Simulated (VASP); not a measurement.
# BN (P6_3/mmc) in VASP: G0W0 quasiparticle levels with r2SCAN

Aim: the G0W0 quasiparticle levels of BN with r2SCAN.

Program: VASP 6.6.1. These are calculated values, not measurements. Logs are shortened: lines on timing, memory, paths and dates and some standing lists are left out, and cuts for length are marked.

## (1) The cell of the first run

It takes space group P6_3/mmc (No. 194, hexagonal). Conventional cell: a = 2.501 Å, b = 2.501 Å, c = 6.524 Å, α = 90.00°, β = 90.00°, γ = 120.00°. B (site symmetry -6m2) has 3 N at 1.44 Å within 1.9 Å. N (site symmetry -6m2) has 3 B at 1.44 Å within 1.9 Å.

## (2) G0W0 quasiparticle levels, r2SCAN

Contents of POSCAR:

```
BN
1.0
    2.5005826042      0.0000000000      0.0000000000
   -1.2502913021      2.1655680595      0.0000000000
    0.0000000000      0.0000000000      6.5236361402
B N
2 2
Direct
    0.3333333333      0.6666666667      0.2500000000
    0.6666666667      0.3333333333      0.7500000000
    0.3333333333      0.6666666667      0.7500000000
    0.6666666667      0.3333333333      0.2500000000
```

Contents of INCAR.step1:

```
  ALGO = Normal
  EDIFF = 1E-8
  ENCUT = 500
  ISMEAR = 0
  LASPH = T
  LCHARG = F
  LMIXTAU = T
  LREAL = F
  LWAVE = T
  METAGGA = R2SCAN
  NELM = 80
  PREC = Accurate
  SIGMA = 0.01
```

Contents of INCAR.step2:

```
  ALGO = Exact
  EDIFF = 1E-8
  ENCUT = 500
  ISMEAR = 0
  ISTART = 1
  LASPH = T
  LCHARG = F
  LMIXTAU = T
  LOPTICS = T
  LREAL = F
  LWAVE = T
  METAGGA = R2SCAN
  NBANDS = 38
  NELM = 1
  PREC = Accurate
  SIGMA = 0.01
```

Contents of INCAR.step3:

```
  ALGO = EVGW0
  EDIFF = 1E-8
  ENCUT = 500
  ENCUTGW = 60
  ISMEAR = 0
  ISTART = 1
  LASPH = T
  LCHARG = F
  LMIXTAU = T
  LREAL = F
  LWAVE = F
  METAGGA = R2SCAN
  NBANDS = 38
  NBANDSGW = 16
  NELMGW = 1
  NOMEGA = 96
  OMEGAMAX = 20
  PREC = Accurate
  PRECFOCK = Fast
  SIGMA = 0.01
```

Contents of KPOINTS:

```
k-points
0
Gamma
  6 6 2
```

Potentials or basis: VASP PAW PBE potentials, release 64 (B_GW, N_GW).

Run with:

```console
> cat potpaw_PBE.64/B_GW/POTCAR potpaw_PBE.64/N_GW/POTCAR > POTCAR
> cp INCAR.step1 INCAR
> mpirun -np 1 vasp_std > vasp.out
> cp INCAR.step2 INCAR
> mpirun -np 1 vasp_std > vasp.out
> cp INCAR.step3 INCAR
> mpirun -np 1 vasp_std > vasp.out
```

OUTCAR:

```text
EDIFF = 1E-8
   ENCUT = 500
   ENCUTGW = 60
   ISMEAR = 0
   ISTART = 1
   LASPH = T
   LREAL = F
   METAGGA = R2SCAN
   NELMGW = 1
   PREC = Accurate
   PRECFOCK = Fast

 ion  position               nearest neighbor table
   1  0.333  0.667  0.250-   4 1.44   4 1.44   4 1.44
   2  0.667  0.333  0.750-   3 1.44   3 1.44   3 1.44
   3  0.333  0.667  0.750-   2 1.44   2 1.44   2 1.44
   4  0.667  0.333  0.250-   1 1.44   1 1.44   1 1.44

  LATTYP: Found a hexagonal cell.
 ALAT       =     2.5005826042
 C/A-ratio  =     2.6088464861

  Lattice vectors:

 A1 = (   2.5005826042,   0.0000000000,   0.0000000000)
 A2 = (  -1.2502913021,   2.1655680595,   0.0000000000)
 A3 = (   0.0000000000,   0.0000000000,   6.5236361402)

Analysis of symmetry for initial positions (statically):
=====================================================================
 Subroutine PRICEL returns:
 Original cell was already a primitive cell.

 Routine SETGRP: Setting up the symmetry group for a
 hexagonal supercell.

 Subroutine GETGRP returns: Found 24 space group operations
 (whereof 12 operations were pure point group operations)
 out of a pool of 24 trial point group operations.

The static configuration has the point symmetry D_3d.
 The point group associated with its full space group is D_6h.

Analysis of symmetry for dynamics (positions and initial velocities):
=====================================================================
 Subroutine PRICEL returns:
 Original cell was already a primitive cell.

 Routine SETGRP: Setting up the symmetry group for a
 hexagonal supercell.

 Subroutine GETGRP returns: Found 24 space group operations
 (whereof 12 operations were pure point group operations)
 out of a pool of 24 trial point group operations.

The dynamic configuration has the point symmetry D_3d.
 The point group associated with its full space group is D_6h.

 Subroutine INISYM returns: Found 24 space group operations
 (whereof 12 operations are pure point group operations),
 and found     1 'primitive' translations

----------------------------------------------------------------------------------------

                                     Primitive cell

  volume of cell :      35.3267

  direct lattice vectors                    reciprocal lattice vectors
     2.500582604  0.000000000  0.000000000     0.399906805  0.230886302  0.000000000
    -1.250291302  2.165568059  0.000000000     0.000000000  0.461772603  0.000000000
     0.000000000  0.000000000  6.523636140     0.000000000  0.000000000  0.153288745

  length of vectors
     2.500582604  2.500582604  6.523636140     0.461772603  0.461772603  0.153288745

  position of ions in fractional coordinates (direct lattice)
     0.333333333  0.666666667  0.250000000
     0.666666667  0.333333333  0.750000000
     0.333333333  0.666666667  0.750000000
     0.666666667  0.333333333  0.250000000

  ion indices of the primitive-cell ions
   primitive index   ion index
                 1           1
                 2           2
                 3           3
                 4           4

----------------------------------------------------------------------------------------

 KPOINTS: k-points

Automatic generation of k-mesh.
 Grid dimensions read from file:
 generate k-points for:    6    6    2

 Generating k-lattice:

  Cartesian coordinates                     Fractional coordinates (reciprocal lattice)
     0.066651134  0.038481050  0.000000000     0.166666667 -0.000000000  0.000000000
     0.000000000  0.076962101  0.000000000     0.000000000  0.166666667  0.000000000
     0.000000000  0.000000000  0.076644373     0.000000000  0.000000000  0.500000000

  Length of vectors
     0.076962101  0.076962101  0.076644373

  Shift w.r.t. Gamma in fractional coordinates (k-lattice)
     0.000000000  0.000000000  0.000000000

 Subroutine IBZKPT returns following result:
 ===========================================

 Found     14 irreducible k-points:

 Following reciprocal coordinates:
            Coordinates               Weight
  0.000000  0.000000  0.000000      1.000000
  0.166667 -0.000000  0.000000      6.000000
  0.333333  0.000000  0.000000      6.000000
  0.500000 -0.000000  0.000000      3.000000
  0.166667  0.166667  0.000000      6.000000
  0.333333  0.166667  0.000000     12.000000
  0.333333  0.333333  0.000000      2.000000
  0.000000  0.000000  0.500000      1.000000
  0.166667 -0.000000  0.500000      6.000000
  0.333333  0.000000  0.500000      6.000000
  0.500000 -0.000000  0.500000      3.000000
  0.166667  0.166667  0.500000      6.000000
  0.333333  0.166667  0.500000     12.000000
  0.333333  0.333333  0.500000      2.000000
   k-points           NKPTS =     14   k-points in BZ     NKDIM =     72   number of bands    NBANDS=     38
   number of dos      NEDOS =    301   number of ions     NIONS =      4
   total plane-waves  NPLWV =  15552
   dimension x,y,z NGX =    18 NGY =   18 NGZ =   48
   dimension x,y,z NGXF=    36 NGYF=   36 NGZF=   96
   ions per type =               2   2
   NGX,Y,Z   is equivalent  to a cutoff of  11.97, 11.97, 12.23 a.u.
   NGXF,Y,Z  is equivalent  to a cutoff of  23.93, 23.93, 24.46 a.u.
 SYSTEM =  unknown system
   PREC   = accura    normal or accurate (medium, high low for compatibility)
   ISTART =      1    job   : 0-new  1-cont  2-samecut
   ICHARG =      0    charge: 1-file 2-atom 10-const
   ISPIN  =      1    spin polarized calculation?
   LNONCOLLINEAR =      F non collinear calculations
   LSORBIT =      F    spin-orbit coupling
   LASPH  =      T    aspherical Exc in radial PAW
   ENCUT  =  500.0 eV  36.75 Ry    6.06 a.u.   4.56  4.56 11.89*2*pi/ulx,y,z
   NELM   =     60;   NELMIN=  2; NELMDL=  0     # of ELM steps
   EDIFF  = 0.1E-07   stopping-criterion for ELM
   LREAL  =      F    real-space projection
   EDIFFG = 0.1E-06   stopping-criterion for IOM
   NSW    =      0    number of steps for IOM
   IBRION =     -1    ionic relax: 0-MD 1-quasi-New 2-CG
   NFREE  =      0    steps in history (QN), initial steepest desc. (CG)
   ISIF   =      0    stress and relaxation
   ISYM   =      3    0-nonsym 1-usesym 2-fastsym
   POTIM  = 0.5000    time-step for ionic-motion
   TEBEG  =    0.0;   TEEND  =   0.0 temperature during run
   PSTRESS=    0.0 pullay stress
   NELECT =      16.0000    total number of electrons
   NUPDOWN=      -1.0000    fix difference up-down
   EMIN   =  10.00;   EMAX   =-10.00  energy-range for DOS
   EFERMI =   0.00;   METHOD = LEGACY
   ISMEAR =     0;   SIGMA  =   0.01  broadening in eV -4-tet -1-fermi 0-gaus
   EFERMI_NEDOS =   21; number of points for ismear=-14 and -15
   IALGO  =     38    algorithm
   IMIX   =      4    mixing-type and parameters
     AMIX     =   0.40;   BMIX     =  1.00
     AMIX_MAG =   1.60;   BMIX_MAG =  1.00
  volume/ion in A,a.u.               =       8.83        59.60
  Fermi-wavevector in a.u.,A,eV,Ry     =   1.257228  2.375816 21.505657  1.580621
  Thomas-Fermi vector in A             =   2.390897
   LORBIT       =      0    0 simple, 1 ext, 2 COOP (PROOUT), +10 PAW based schemes
   METAGGA = R2SCAN    functional components
   LHFCALC =     T    Hartree Fock is set to
   PRECFOCK=fast      Normal, Fast or Accurate (Low or Medium for compatibility)
   ENCUT4O =  -1.0   cutoff for four orbital integrals eV
   NKREDX  =     1    reduce k-point grid by
   NKREDY  =     1    reduce k-point grid by
   NKREDZ  =     1    reduce k-point grid by
   AEXX    =    1.0000 exact exchange contribution
   HFSCREEN=    0.0000 screening length (either q_TF or 0.3 A-1)
   HFSCREENC=   0.0000 screening length for correlation (either q_TF or 0.3 A-1)
   ENCUTFOCK=  -1.0 apply spherical cutoff to Coloumb kernel
   IVDW    =     0    specifies the selected vdW correction
   LEPSILON=     F    determine dielectric tensor
   LRPA    =     F    only Hartree local field effects (RPA)
   LRPAFORCE           =     F    calculate RPA forces
   ENCUTGW             =  60.0    cutoff for response function in eV
   ENCUTGWSOFT         =  48.0    soft cutoff for Coulomb kernel in GW response function in eV
   ENCUTLF             =  -1.0    cutoff for local field effects
   NELMGW              =     1    number of iterations in solving QP/BSE equation
   NELMHF              =     1    number of iterations in the inner HF iteration
   NKREDLFX            =     1    NKREDLFY  =   1   NKREDLFZ  =   1
 non-spin polarized calculation
 Gauss-broadening in eV      SIGMA  =   0.01
  energy-cutoff  :      500.00
  volume of cell :       35.33
 maximum number of plane-waves:       924
  NGX = 12; NGY = 12; NGZ = 32
   NGX =  9   NGY =  9   NGZ = 23
 maximum number of plane-waves:        45
 NGX is ok and might be reduce to    10

 QP shifts <psi_nk| G(iteration)W_0 |psi_nk>: iteration 1
 for sc-GW calculations column KS-energies equals QP-energies in previous step
 and V_xc(KS)=  KS-energies - (<T + V_ion + V_H > + <T+V_H+V_ion>^1  + <V_x>^1)

 k-point   1 :       0.0000    0.0000    0.0000
  band No.  KS-energies  QP-energies   sigma(KS)   V_xc(KS)     V^pw_x(r,r')   Z            occupation Imag(sigma)

      1     -16.6431     -17.4182     -18.3405     -17.3100     -26.7470       0.7523       2.0000       1.1709
      2     -16.3118     -17.0553     -18.6399     -17.6610     -27.0113       0.7595       2.0000       1.0985
      3      -4.2602      -5.1143     -13.9998     -12.8347     -18.3372       0.7331       2.0000       0.1647
      4      -1.8852      -2.5124     -15.7054     -14.8913     -19.6393       0.7703       2.0000       0.0837
      5       0.8615       0.6279     -18.7490     -18.4629     -22.6846       0.8164       2.0000       0.0510
      6       0.8615       0.6279     -18.7490     -18.4629     -22.6846       0.8164       2.0000       0.0510
[... 8 lines left out ...]
     15      15.4475      16.8619     -11.9552     -13.7379      -7.0551       0.7934       0.0000      -0.1144
     16      16.6134      18.0416     -11.6838     -13.6247      -5.8931       0.7358       0.0000      -0.4340

 k-point   2 :       0.1667   -0.0000    0.0000
  band No.  KS-energies  QP-energies   sigma(KS)   V_xc(KS)     V^pw_x(r,r')   Z            occupation Imag(sigma)

      1     -16.0823     -16.8798     -18.4657     -17.4281     -26.7116       0.7686       2.0000       1.1227
      2     -15.7711     -16.5094     -18.7466     -17.7631     -26.9659       0.7506       2.0000       1.0522
      3      -3.4873      -4.3285     -14.1195     -12.9879     -18.2056       0.7433       2.0000       0.1262
      4      -1.2279      -1.6600     -18.2981     -17.7582     -22.5228       0.8004       2.0000       0.0615
      5      -1.1993      -1.7768     -15.8028     -15.0619     -19.5561       0.7795       2.0000       0.0746
      6      -1.1749      -1.5968     -18.3304     -17.8036     -22.5384       0.8008       2.0000       0.0612
[... 8 lines left out ...]
     15      17.0335      19.1905     -11.4596     -14.1289      -7.1541       0.8080       0.0000      -0.0738
     16      17.1510      18.7074     -11.9620     -13.9420      -7.0269       0.7861       0.0000      -0.1749
[... 208 lines left out ...]
      5      -3.3010      -3.8395     -17.7502     -17.0593     -22.3699       0.7794       2.0000       0.0779
      6      -3.3010      -3.8395     -17.7502     -17.0593     -22.3699       0.7794       2.0000       0.0779
[... 8 lines left out ...]
     15      19.4776      20.6281      -9.1401     -10.5540      -4.4869       0.8137       0.0000      -0.2529
     16      19.4776      20.6281      -9.1401     -10.5540      -4.4869       0.8137       0.0000      -0.2529

 k-point  14 :       0.3333    0.3333    0.5000
  band No.  KS-energies  QP-energies   sigma(KS)   V_xc(KS)     V^pw_x(r,r')   Z            occupation Imag(sigma)

      1     -12.6888     -13.4380     -19.7930     -18.8956     -27.3017       0.8349       2.0000       0.9377
      2     -12.6888     -13.4380     -19.7930     -18.8956     -27.3017       0.8349       2.0000       0.9377
      3      -5.9774      -6.5672     -16.9524     -16.1622     -22.0594       0.7465       2.0000       0.1372
      4      -5.9774      -6.5672     -16.9524     -16.1622     -22.0594       0.7465       2.0000       0.1372
      5      -5.2896      -5.9906     -17.4075     -16.4780     -22.5510       0.7541       2.0000       0.1077
      6      -5.2896      -5.9906     -17.4075     -16.4780     -22.5510       0.7541       2.0000       0.1077
[... 8 lines left out ...]
     15      21.0971      22.4135     -10.3709     -12.0050      -5.8219       0.8056       0.0000      -0.2314
     16      21.0971      22.4135     -10.3709     -12.0050      -5.8219       0.8056       0.0000      -0.2314
```

Wall time 85 s (1 thread of Intel Xeon 6975P-C (Granite Rapids), shared host); peak memory 0.43 GiB.

Results:

* Quasiparticle gap: 5.91 eV
* Least direct quasiparticle gap: 6.37 eV
* Band gap of the starting levels on the mesh: 4.89 eV
* Least direct gap of the starting levels on the mesh: 5.28 eV

Caveat: the k points lie up to 0.48 Å⁻¹ apart; bands, screening cutoff and mesh are small and nothing is extrapolated, so the quasiparticle values aren't converged.
